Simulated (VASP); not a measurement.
Crystal: PbS.

```
Pb S
1.0
     0.00000    3.30098    3.30098
     3.30098    0.00000    3.30098
     3.30098    3.30098    0.00000
Pb S
1 1
Direct
  0.00000 0.00000 0.00000
  0.25000 0.25000 0.25000
```

Base run:

| Quantity | Value |
| --- | --- |
| Program | VASP 6.6.1 |
| Functional | PBE |
| Potentials or basis | VASP PAW PBE potentials, release 64 (Pb_d, S) |
| Cutoff | 500 eV |
| k mesh | 6 × 6 × 6 |
| Occupations | gaussian, width 0.01 eV |
| Spin | no spin polarisation |

Its results: band gap on the k mesh 0.91 eV (least direct gap 1.27 eV); pressure 0.7 GPa.

Question: The run is repeated on the same cell with these changes: k mesh from 6 × 6 × 6 to 2 × 2 × 2. What comes out?

Answer: Band gap on the k mesh 1.30 eV; pressure -0.3 GPa.

Caveats: some runs use coarse meshes; the structure was generated, so it needn't be the stable form of PbS; spin-orbit coupling is left out, which moves the levels of the heavy elements.

A k mesh can miss the band edges.

Cost: of two timed runs behind this (PBE single point; inputs of 2 atoms), the shorter took 6.9 s of wall time and the longer 17 s, on one MPI rank of Intel Xeon Platinum 8375C (Ice Lake). Launch command: `mpirun -np 1 vasp_std > vasp.out`. The hosts were shared with other jobs.
